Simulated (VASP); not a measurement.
AlZn2Ga3O8:

```
CELL_PARAMETERS angstrom
8.27771 0.00000 0.00000
0.00000 8.27771 0.00000
0.00000 0.00000 8.27771
ATOMIC_POSITIONS crystal
Zn 0.87529 0.37567 0.37719
Zn 0.37921 0.87847 0.37762
Zn 0.37626 0.37380 0.87506
Zn 0.12486 0.12160 0.12518
Zn 0.87596 0.87717 0.87616
Zn 0.62253 0.62487 0.12445
Zn 0.62839 0.12698 0.62506
Zn 0.12356 0.62765 0.62552
Al 0.49711 0.00220 0.00249
Al 0.75181 0.00209 0.24857
Al 0.25338 0.75028 0.00153
Al 0.99543 0.99595 0.49842
O 0.51788 0.01066 0.23756
O 0.73528 0.24349 0.23506
O 0.51436 0.23752 0.01228
O 0.73513 0.00801 0.01425
O 0.01072 0.51108 0.23669
O 0.23644 0.73684 0.23368
O 0.00913 0.73547 0.01060
O 0.23770 0.51164 0.01169
O 0.01277 0.00968 0.73705
O 0.24020 0.24091 0.73535
O 0.01433 0.23513 0.51445
O 0.23562 0.01321 0.51323
O 0.26012 0.26467 0.26517
O 0.48977 0.48868 0.25928
O 0.48329 0.25792 0.48578
O 0.25647 0.49074 0.48887
O 0.51273 0.51232 0.73978
O 0.73798 0.73809 0.73803
O 0.51266 0.73530 0.51182
O 0.74429 0.51575 0.51615
O 0.75925 0.76065 0.26156
O 0.98650 0.98804 0.26818
O 0.99051 0.76205 0.48909
O 0.76346 0.98483 0.48813
O 0.76303 0.26317 0.76577
O 0.98985 0.48786 0.75809
O 0.98859 0.26367 0.98674
O 0.76213 0.49258 0.98927
O 0.26524 0.76129 0.76216
O 0.49246 0.99043 0.75999
O 0.48885 0.76409 0.98294
O 0.25999 0.98712 0.98936
Ga 0.75188 0.25114 0.00136
Ga 0.00082 0.49899 0.00110
Ga 0.50144 0.49978 0.50354
Ga 0.25199 0.25350 0.50084
Ga 0.25005 0.49704 0.25143
Ga 0.49778 0.25253 0.24936
Ga 0.75435 0.75113 0.49981
Ga 0.25632 0.99826 0.74942
Ga 0.74940 0.50491 0.75247
Ga 0.99656 0.75050 0.24407
Ga 0.00090 0.24729 0.75077
Ga 0.50284 0.74794 0.74752
```

* Program: VASP 6.6.1
* Task: relaxation of volume and atoms at fixed shape
* Functional: PBEsol
* Potentials or basis: VASP PAW PBE potentials, release 64 (Zn, Al, O, Ga_d)
* Cutoff: 700 eV
* k mesh: 1 × 1 × 1, shifted
* Occupations: fermi-dirac, width 0.05 eV
* Spin: no spin polarisation

At the start: pressure 1.4 GPa; volume 10.13 Å³/atom.

Task: Where does the relaxation end?

Result: Over 14 steps the energy falls by 17.7 meV/atom and the volume is 10.16 Å³/atom (+0.3 %); space group P1 (No. 1, to 0.1 Å) before and after.

Step by step:
| step | energy change (eV) | largest force (eV/Å) | pressure (GPa) | volume (Å³) |
| --- | --- | --- | --- | --- |
| 1 | 0.0000 | 1.4311 | 1.37 | 567.19 |
| 2 | -0.7170 | 0.7374 | -1.82 | 574.31 |
| 3 | -0.7292 | 0.5983 | -1.51 | 573.48 |
| 4 | -0.9178 | 0.3237 | 0.71 | 567.19 |
| 5 | -0.9183 | 0.3205 | 0.83 | 566.82 |
| 6 | -0.9654 | 0.1729 | -0.26 | 569.61 |
| 7 | -0.9655 | 0.1800 | -0.31 | 569.72 |
| 8 | -0.9801 | 0.1154 | 0.01 | 568.87 |
| 9 | -0.9805 | 0.1179 | 0.07 | 568.69 |
| 10 | -0.9856 | 0.0559 | 0.02 | 568.81 |
| 11 | -0.9859 | 0.0691 | 0.00 | 568.85 |
| 12 | -0.9881 | 0.0434 | -0.01 | 568.89 |
| 13 | -0.9883 | 0.0469 | -0.02 | 568.91 |
| 14 | -0.9896 | 0.0240 | 0.02 | 568.80 |

Final structure:
```cif
data_structure
_symmetry_space_group_name_H-M 'P 1'
_symmetry_Int_Tables_number 1
_cell_length_a 8.2855
_cell_length_b 8.2855
_cell_length_c 8.2855
_cell_angle_alpha 90.000
_cell_angle_beta 90.000
_cell_angle_gamma 90.000
_cell_volume 568.80
loop_
_atom_site_label
_atom_site_type_symbol
_atom_site_fract_x
_atom_site_fract_y
_atom_site_fract_z
_atom_site_occupancy
Zn1 Zn 0.87520 0.37250 0.37315 1
Zn2 Zn 0.37500 0.87689 0.37250 1
Zn3 Zn 0.37524 0.37356 0.87728 1
Zn4 Zn 0.12571 0.12084 0.12535 1
Zn5 Zn 0.87541 0.87723 0.87705 1
Zn6 Zn 0.62524 0.62956 0.12520 1
Zn7 Zn 0.62602 0.12143 0.62511 1
Zn8 Zn 0.12561 0.62959 0.62556 1
Al1 Al 0.50055 0.99779 0.00281 1
Al2 Al 0.75019 0.00010 0.25007 1
Al3 Al 0.25234 0.75229 0.00117 1
Al4 Al 0.99869 0.00093 0.49819 1
O1 O 0.51747 0.00739 0.23487 1
O2 O 0.73985 0.23091 0.23964 1
O3 O 0.50942 0.22969 0.01020 1
O4 O 0.73410 0.00662 0.01734 1
O5 O 0.01125 0.51365 0.23872 1
O6 O 0.24071 0.74174 0.23193 1
O7 O 0.01992 0.74316 0.00955 1
O8 O 0.24236 0.51956 0.00940 1
O9 O 0.00892 0.00889 0.73126 1
O10 O 0.23861 0.23710 0.73899 1
O11 O 0.00951 0.23174 0.50886 1
O12 O 0.23187 0.00820 0.50918 1
O13 O 0.26144 0.26141 0.25982 1
O14 O 0.49075 0.48791 0.26072 1
O15 O 0.48823 0.25924 0.48907 1
O16 O 0.26053 0.48968 0.48851 1
O17 O 0.51170 0.51156 0.73999 1
O18 O 0.73948 0.74005 0.73948 1
O19 O 0.51093 0.74108 0.51252 1
O20 O 0.74020 0.51273 0.50994 1
O21 O 0.76135 0.76943 0.25961 1
O22 O 0.98300 0.99322 0.26551 1
O23 O 0.99114 0.76972 0.48913 1
O24 O 0.76568 0.99252 0.48294 1
O25 O 0.76086 0.26038 0.76212 1
O26 O 0.98979 0.48861 0.76028 1
O27 O 0.99000 0.26014 0.98874 1
O28 O 0.76182 0.48896 0.99054 1
O29 O 0.26085 0.76089 0.76950 1
O30 O 0.49090 0.99032 0.76976 1
O31 O 0.48435 0.76675 0.99304 1
O32 O 0.26725 0.98403 0.99294 1
Ga1 Ga 0.74996 0.24744 0.00093 1
Ga2 Ga 0.00219 0.50177 0.99921 1
Ga3 Ga 0.50035 0.50029 0.50029 1
Ga4 Ga 0.24878 0.24851 0.49894 1
Ga5 Ga 0.25135 0.50193 0.24881 1
Ga6 Ga 0.50047 0.24720 0.24971 1
Ga7 Ga 0.75084 0.75296 0.49947 1
Ga8 Ga 0.24968 0.99875 0.75112 1
Ga9 Ga 0.75077 0.50031 0.75032 1
Ga10 Ga 0.00122 0.75419 0.24878 1
Ga11 Ga 0.99932 0.24826 0.74889 1
Ga12 Ga 0.50045 0.75108 0.75304 1
```

Caveat: the PAW data sets were made with another functional, which shifts forces and pressure a little.

Run time: the PBEsol cell relaxation behind this (56 atoms in its input) took 1.8 h on one MPI rank of Intel Xeon Platinum 8488C (Sapphire Rapids). Launch command: `mpirun -np 1 vasp_std > vasp.out`. The host was shared with other jobs, which can slow a run.
